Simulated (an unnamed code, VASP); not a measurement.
**CsH: VASP beside the unnamed code**

File POSCAR:

```
CsH
1.0
   -0.0087379365      3.4951746170      3.4951746170
    3.4951746170     -0.0087379365      3.4951746170
    3.4864366805      3.4864366805      0.0000000000
Cs H
1 1
Direct
   -0.0004193539     -0.0004193539      0.0004193539
    0.2504193539      0.2504193539      0.2495806461
```

Contents of INCAR.step1:

```
  ALGO = Normal
  EDIFF = 1E-5
  ENCUT = 520
  GGA = PE
  ISIF = 2
  ISMEAR = 0
  LASPH = True
  LCHARG = False
  LREAL = False
  LWAVE = True
  NBANDS = 12
  NELM = 80
  PREC = Accurate
  SIGMA = 0.01
```

File INCAR.step2:

```
  ALGO = Normal
  EDIFF = 1E-6
  ENCUT = 520
  GGA = PE
  HFSCREEN = 0.2079
  ISIF = 2
  ISMEAR = 0
  ISTART = 1
  LASPH = True
  LCHARG = False
  LHFCALC = True
  LREAL = False
  LWAVE = False
  NBANDS = 12
  NELM = 80
  PREC = Accurate
  PRECFOCK = Normal
  SIGMA = 0.01
```

File KPOINTS:

```
k-points
0
Gamma
  4 4 4
```

Input for the unnamed code:

```yaml
crystal:
  lattice:
    - [-0.0087379365, 3.495174617, 3.495174617]
    - [3.495174617, -0.0087379365, 3.495174617]
    - [3.4864366805, 3.4864366805, 0.0]
  atoms:
    - { symbol: Cs, position: [-0.0004193539, -0.0004193539, 0.0004193539] }
    - { symbol: H, position: [0.2504193539, 0.2504193539, 0.2495806461] }
kpoints:
  mp_grid: { grid: [4, 4, 4] }
  band_path:
    path:
      - [0.0, 0.0, 0.0]
      - [-0.5, -0.5, 0.0]
      - [-0.375, -0.375, 0.25]
      - [-0.375, 0.0, 0.375]
      - [0.0, 0.0, 0.5]
      - [-0.5, -0.25, 0.25]
      - [0.25, -0.25, -0.5]
      - [0.0, 0.5, 0.5]
    npoints: 1
hamiltonian:
  xc: hse06
scf:
  occupations: { method: fixed }
  n_extra_bands: 4
output:
  forces: true
  stress: true
  eigenvalues: true
```

Change from the starting cell: shear_xy strain -0.5%.

Alike in both runs: task single point; functional HSE06; k mesh 4 × 4 × 4; no spin polarisation.

|  | VASP | unnamed code |
| --- | --- | --- |
| version | VASP 6.6.1 | unnamed code |
| potentials or method | VASP PAW PBE potentials, release 64 (Cs_sv, H) | plane waves, PAW |
| plane-wave cutoff (eV) | 520 | 420 |
| occupations | gaussian, width 0.01 eV | fixed |
| valence electrons in the cell | 10 | 10 |

```tsv
	VASP	unnamed code	unnamed code less VASP
gap on the k mesh at the Fermi level (eV)	3.78	3.78	+0.001
pressure (GPa)	0.0	0.0	+0.01
```

The unnamed code's warnings: stress exchange threshold loose, stress scf threshold loose.

Spin-orbit coupling is off throughout.

How long it took:

- unnamed code: 41 s of wall time on 2 threads of an Intel Xeon Platinum 8375C (Ice Lake), started by `dft run input.yaml --threads 2 --pin off --max-ram 2211MiB --backend cpu --events-out ev --progress --plain --runs-dir out`.

Each time is that of a single run on a shared host, so it is rough. A time includes anything else that the run computed. The unnamed code was a development build.
